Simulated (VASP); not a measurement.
# BaTePbS (an interface model) in VASP: single point with PBE

Aim: the single point of BaTePbS (an interface model) with PBE.

Everything below comes from runs of VASP 6.6.1. Logs are shortened: lines on timing, memory, paths and dates and some standing lists are left out, and cuts for length are marked.

**1. The cell of the first run**

The cell holds layers of an interface, 16 atoms: a = 4.596 Å, b = 4.596 Å, c = 25.888 Å, α = 90.00°, β = 90.00°, γ = 90.00°.

**2. Single point, PBE**

Contents of INCAR:

```
ALGO = Normal
EDIFF = 1E-6
ENCUT = 400
GGA = PE
GGA_COMPAT = False
ISIF = 2
ISMEAR = 0
LASPH = True
LCHARG = False
LREAL = False
LWAVE = False
NBANDS = 86
NELM = 120
PREC = Accurate
SIGMA = 0.03
```

Contents of KPOINTS:

```
k-points
0
Gamma
  6 6 1
```

Contents of POSCAR:

```
BaTePbS
1.0
    4.5959695874      0.0000000000      0.0000000000
    0.0000000000      4.5959695874      0.0000000000
    0.0000000000      0.0000000000     25.8880158381
Pb Te Ba S
4 4 4 4
Direct
    0.0000000000      0.0000000000     -0.0045544217
    0.5000000000      0.5000000000      0.1312900396
    0.0000000000      0.0000000000      0.2503862469
    0.5000000000      0.5000000000      0.3862307083
    0.5000000000      0.5000000000      0.0053180254
    0.0000000000      0.0000000000      0.1247089594
    0.5000000000      0.5000000000      0.2569673271
    0.0000000000      0.0000000000      0.3763582611
    0.0000000000      0.0000000000      0.5074408676
    0.5000000000      0.5000000000      0.6292691217
    0.0000000000      0.0000000000      0.7524071648
    0.5000000000      0.5000000000      0.8742354190
    0.5000000000      0.5000000000      0.5064236837
    0.0000000000      0.0000000000      0.6298800971
    0.5000000000      0.5000000000      0.7517961894
    0.0000000000      0.0000000000      0.8752526028
```

Potentials or basis: VASP PAW PBE potentials, release 64 (Pb_d, Te, Ba_sv, S).

On the command line:

```console
$ cat potpaw_PBE.64/Pb_d/POTCAR potpaw_PBE.64/Te/POTCAR potpaw_PBE.64/Ba_sv/POTCAR potpaw_PBE.64/S/POTCAR > POTCAR
$ mpirun -np 1 vasp_std > vasp.out
```

OUTCAR:

```text
EDIFF = 1E-6
   ENCUT = 400
   GGA = PE
   ISIF = 2
   ISMEAR = 0
   LASPH = True
   LREAL = False
   NELM = 120
   PREC = Accurate

 ion  position               nearest neighbor table
   1  0.000  0.000  0.995-  16 3.11   5 3.26   5 3.26   5 3.26   5 3.26   6 3.35
   2  0.500  0.500  0.131-   7 3.25   6 3.25   6 3.25   6 3.25   6 3.25   5 3.26
   3  0.000  0.000  0.250-   6 3.25   7 3.25   7 3.25   7 3.25   7 3.25   8 3.26
   4  0.500  0.500  0.386-  13 3.11   8 3.26   8 3.26   8 3.26   8 3.26   7 3.35
   5  0.500  0.500  0.005-   1 3.26   1 3.26   1 3.26   1 3.26   2 3.26  12 3.39
   6  0.000  0.000  0.125-   3 3.25   2 3.25   2 3.25   2 3.25   2 3.25   1 3.35
   7  0.500  0.500  0.257-   2 3.25   3 3.25   3 3.25   3 3.25   3 3.25   4 3.35
   8  0.000  0.000  0.376-   4 3.26   4 3.26   4 3.26   4 3.26   3 3.26   9 3.39
   9  0.000  0.000  0.507-  14 3.17  13 3.25  13 3.25  13 3.25  13 3.25   8 3.39  10 4.53  10 4.53
                            10 4.53  10 4.53
  10  0.500  0.500  0.629-  15 3.17  13 3.18  14 3.25  14 3.25  14 3.25  14 3.25   9 4.53   9 4.53
                             9 4.53   9 4.53  11 4.55  11 4.55  11 4.55  11 4.55
  11  0.000  0.000  0.752-  14 3.17  16 3.18  15 3.25  15 3.25  15 3.25  15 3.25  12 4.53  12 4.53
                            12 4.53  12 4.53  10 4.55  10 4.55  10 4.55  10 4.55
  12  0.500  0.500  0.874-  15 3.17  16 3.25  16 3.25  16 3.25  16 3.25   5 3.39  11 4.53  11 4.53
                            11 4.53  11 4.53
  13  0.500  0.500  0.506-   4 3.11  10 3.18   9 3.25   9 3.25   9 3.25   9 3.25
  14  0.000  0.000  0.630-   9 3.17  11 3.17  10 3.25  10 3.25  10 3.25  10 3.25
  15  0.500  0.500  0.752-  12 3.17  10 3.17  11 3.25  11 3.25  11 3.25  11 3.25
  16  0.000  0.000  0.875-   1 3.11  11 3.18  12 3.25  12 3.25  12 3.25  12 3.25

  LATTYP: Found a simple tetragonal cell.
 ALAT       =     4.5959695874
 C/A-ratio  =     5.6327648271

  Lattice vectors:

 A1 = (   4.5959695874,   0.0000000000,   0.0000000000)
 A2 = (   0.0000000000,   4.5959695874,   0.0000000000)
 A3 = (   0.0000000000,   0.0000000000,  25.8880158381)

Analysis of symmetry for initial positions (statically):
=====================================================================
 Subroutine PRICEL returns:
 Original cell was already a primitive cell.

 Routine SETGRP: Setting up the symmetry group for a
 simple tetragonal supercell.

 Subroutine GETGRP returns: Found 16 space group operations
 (whereof  8 operations were pure point group operations)
 out of a pool of 16 trial point group operations.

The static configuration has the point symmetry C_4v.
 The point group associated with its full space group is D_4h.

Analysis of symmetry for dynamics (positions and initial velocities):
[... 135 lines left out ...]
   PSTRESS=    0.0 pullay stress
   NELECT =     144.0000    total number of electrons
   NUPDOWN=      -1.0000    fix difference up-down
   EMIN   =  10.00;   EMAX   =-10.00  energy-range for DOS
   EFERMI =   0.00;   METHOD = LEGACY
   ISMEAR =     0;   SIGMA  =   0.03  broadening in eV -4-tet -1-fermi 0-gaus
   EFERMI_NEDOS =   21; number of points for ismear=-14 and -15
   IALGO  =     38    algorithm
   IMIX   =      4    mixing-type and parameters
     AMIX     =   0.40;   BMIX     =  1.00
     AMIX_MAG =   1.60;   BMIX_MAG =  1.00
  volume/ion in A,a.u.               =      34.18       230.64
  Fermi-wavevector in a.u.,A,eV,Ry     =   1.049328  1.982943 14.981232  1.101089
  Thomas-Fermi vector in A             =   2.184286
   LORBIT       =      0    0 simple, 1 ext, 2 COOP (PROOUT), +10 PAW based schemes
   GGA     = PE    functional components
   LHFCALC =     F    Hartree Fock is set to
   AEXX    =    0.0000 exact exchange contribution
   IVDW    =     0    specifies the selected vdW correction
   LEPSILON=     F    determine dielectric tensor
   LRPA    =     F    only Hartree local field effects (RPA)
 non-spin polarized calculation
 Gauss-broadening in eV      SIGMA  =   0.03
  energy-cutoff  :      400.00
  volume of cell :      546.83
 maximum number of plane-waves:      9983
 NGX is ok and might be reduce to    30
   NGX = 15   NGY = 15   NGZ = 85

 number of electron     144.0000050 magnetization

 Free energy of the ion-electron system (eV)
  ---------------------------------------------------
  ext. energy  EPLUGINS =         0.00000000
  ---------------------------------------------------
  free energy    TOTEN  =       -70.53882088 eV

  energy without entropy =      -70.53882088  energy(sigma->0) =      -70.53882088

 E-fermi :   3.9953     XC(G=0):  -8.8399

 val. band max:        3.7748723369   @ k =   0.3333   0.0000   0.0000
 cond. band min:       4.8878166304   @ k =   0.0000   0.0000   0.0000
 fundamental gap:      1.1129442936
 Fermi energy:         3.9953448278

 k-point     1 :       0.0000    0.0000    0.0000
  band No.  band energies     occupation
      1     -23.5552      2.00000
      2     -23.5314      2.00000
      3     -23.4915      2.00000
      4     -23.4896      2.00000
      5     -12.8556      2.00000
      6     -12.8553      2.00000
[... 859 lines left out ...]
     83       8.1108      0.00000
     84       8.1109      0.00000
 [bands above 84 left out]

------------------------ aborting loop because EDIFF is reached ----------------------------------------

  FORCE on cell =-STRESS in cart. coord.  units (eV):
  Direction    XX          YY          ZZ          XY          YZ          ZX
  --------------------------------------------------------------------------------------
  -------------------------------------------------------------------------------------
  Total        0.8909122      0.8909122      3.4395734      0.0000000      0.0000000      0.0000000
  in kB        2.6103121      2.6103121     10.0777157      0.0000000      0.0000000      0.0000000
  external PRESSURE =       5.0994466 kB  Pullay stress =       0.0000000 kB

 VOLUME and BASIS-vectors are now :
 -----------------------------------------------------------------------------
  energy-cutoff  :      400.00
  volume of cell :      546.83
      direct lattice vectors                 reciprocal lattice vectors
     4.595969587  0.000000000  0.000000000     0.217581945  0.000000000  0.000000000
     0.000000000  4.595969587  0.000000000     0.000000000  0.217581945  0.000000000
     0.000000000  0.000000000 25.888015838     0.000000000  0.000000000  0.038627912

 POSITION                                       TOTAL-FORCE (eV/Angst)
 -----------------------------------------------------------------------------------
      0.00000      0.00000     25.77011         0.000000     -0.000000     -0.001960
      2.29798      2.29798      3.39884         0.000000      0.000000     -0.004028
      0.00000      0.00000      6.48200         0.000000     -0.000000      0.004028
      2.29798      2.29798      9.99875         0.000000      0.000000      0.001960
      2.29798      2.29798      0.13767         0.000000      0.000000      0.041210
      0.00000      0.00000      3.22847         0.000000      0.000000      0.000116
[... 8 lines left out ...]
      2.29798      2.29798     19.46251         0.000000      0.000000      0.001245
      0.00000      0.00000     22.65855         0.000000      0.000000      0.041152
 -----------------------------------------------------------------------------------
    total drift:                                0.000000      0.000000      0.000269

  FREE ENERGIE OF THE ION-ELECTRON SYSTEM (eV)
  ---------------------------------------------------
  free  energy   TOTEN  =       -70.5388208750 eV

  energy  without entropy=      -70.5388208750  energy(sigma->0) =      -70.53882088
```

OSZICAR:

```text
N       E                     dE             d eps       ncg     rms          rms(c)
DAV:   1     0.128343128909E+04    0.12834E+04   -0.53008E+04  1720   0.127E+03
DAV:   2     0.111598217808E+03   -0.11718E+04   -0.11079E+04  1932   0.351E+02
DAV:   3    -0.637000366931E+02   -0.17530E+03   -0.17231E+03  2328   0.162E+02
DAV:   4    -0.731259033130E+02   -0.94259E+01   -0.93670E+01  2392   0.402E+01
DAV:   5    -0.736517685658E+02   -0.52587E+00   -0.52530E+00  2792   0.756E+00    0.114E+01
DAV:   6    -0.704109352674E+02    0.32408E+01   -0.77683E+00  2434   0.915E+00    0.725E+00
DAV:   7    -0.704996055084E+02   -0.88670E-01   -0.45249E+00  2120   0.490E+00    0.462E+00
DAV:   8    -0.705185621865E+02   -0.18957E-01   -0.33229E-01  2186   0.195E+00    0.266E+00
DAV:   9    -0.705328955203E+02   -0.14333E-01   -0.90240E-02  2146   0.111E+00    0.406E-01
DAV:  10    -0.705360242065E+02   -0.31287E-02   -0.81042E-03  2398   0.254E-01    0.199E-01
DAV:  11    -0.705375637563E+02   -0.15395E-02   -0.11387E-03  2308   0.105E-01    0.137E-01
DAV:  12    -0.705386261069E+02   -0.10624E-02   -0.84138E-04  1876   0.850E-02    0.445E-02
DAV:  13    -0.705388003429E+02   -0.17424E-03   -0.21467E-04  2048   0.423E-02    0.252E-02
DAV:  14    -0.705388168041E+02   -0.16461E-04   -0.33609E-05  2104   0.159E-02    0.140E-02
DAV:  15    -0.705388197660E+02   -0.29619E-05   -0.38969E-06  1648   0.555E-03    0.757E-03
DAV:  16    -0.705388210320E+02   -0.12660E-05   -0.22689E-06  1336   0.440E-03    0.329E-03
DAV:  17    -0.705388208750E+02    0.15701E-06   -0.32867E-07  1160   0.289E-03
   1 F= -.70538821E+02 E0= -.70538821E+02  d E =-.658396E-26
```

stdout:

```text
POSCAR found type information on POSCAR PbTeBaS
 POSCAR found :  4 types and      16 ions
 scaLAPACK will be used
 LDA part: xc-table for (Slater+PW92), standard interpolation
 POSCAR, INCAR and KPOINTS ok, starting setup
 FFT: planning ... GRIDC
 FFT: planning ... GRID_SOFT
 FFT: planning ... GRID
 WAVECAR not read
 entering main loop
```

Wall time 8.2 min (1 thread of Intel Xeon (Emerald Rapids), shared host); peak memory 0.56 GiB.

Results:

| Item | Value |
| --- | --- |
| Free energy | -70.5388 eV |
| Pressure | 0.5 GPa |
| Largest force | 0.041 eV/Å |
| Band gap on the k mesh | 1.11 eV (least direct gap 1.26 eV) |

Forces in eV/Å, atoms in the order of the input:
```
Pb   0.000  0.000 -0.002
Pb   0.000  0.000 -0.004
Pb   0.000  0.000  0.004
Pb   0.000  0.000  0.002
Te   0.000  0.000  0.041
Te   0.000  0.000  0.000
Te   0.000  0.000  0.000
Te   0.000  0.000 -0.041
Ba   0.000  0.000 -0.008
Ba   0.000  0.000 -0.001
Ba   0.000  0.000  0.001
Ba   0.000  0.000  0.008
S    0.000  0.000 -0.041
S    0.000  0.000 -0.001
S    0.000  0.000  0.001
S    0.000  0.000  0.041
```

Stress tensor (GPa, compression positive):
```
0.26 0.00 0.00
0.00 0.26 0.00
0.00 0.00 1.01
```

Levels at points of the mesh, in eV from the valence-band top:
```
           k point  band 69  band 70  band 71  band 72  band 73  band 74  band 75  band 76
(0.00, 0.00, 0.00)    -1.09    -1.09    -0.59    -0.51     1.11     1.49     2.02     2.06
(0.50, 0.00, 0.00)    -0.25    -0.25    -0.04    -0.04     1.22     1.22     1.60     1.60
(0.50, 0.50, 0.00)    -1.36    -1.36    -0.57    -0.57     1.36     1.36     2.27     2.27
```

Caveat: spin-orbit coupling is left out, which moves the levels of the heavy elements.
